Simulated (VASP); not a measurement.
Crystal: CaO.

```
CELL_PARAMETERS angstrom
2.93021 0.00000 0.00000
0.00000 2.90321 0.00000
0.00000 0.00000 2.90321
ATOMIC_POSITIONS crystal
Ca 0.00000 0.00000 0.00000
O 0.50000 0.50000 0.50000
```

This cell differs from its parent crystal: uniaxial x strain +0.9%.

Base run:

- Program: VASP 6.6.1
- Functional: PBE
- Potentials or basis: VASP PAW PBE potentials, release 64 (Ca_sv, O)
- Cutoff: 520 eV
- k mesh: 8 × 8 × 8
- Occupations: fermi-dirac, width 0.02 eV
- Spin: no spin polarisation

Its results: band gap on the k mesh 2.73 eV (least direct gap 3.04 eV); pressure 3.2 GPa.

Q: The run is repeated on the same cell with these changes: functional from PBE to r2SCAN; occupations from fermi-dirac, width 0.02 eV to gaussian, width 0.01 eV. What comes out?

A: Band gap on the k mesh 3.25 eV (least direct gap 3.55 eV); pressure -0.1 GPa.

Caveats: the structure was generated, so it needn't be the stable form of CaO; the cell stands under pressure (at least some runs); the PAW data sets were made with another functional, which shifts forces and pressure a little (at least some runs).

A k mesh can miss the band edges.

Wall time of the runs with 2 atoms in the input: PBE single point, 20 s; r2SCAN single point, 1.7 min. They ran on one MPI rank of Intel Xeon Platinum 8259CL (Skylake/Cascade Lake). Launch command: `mpirun -np 1 vasp_std > vasp.out`. This isn't a like-for-like benchmark. The hosts were shared with other jobs.
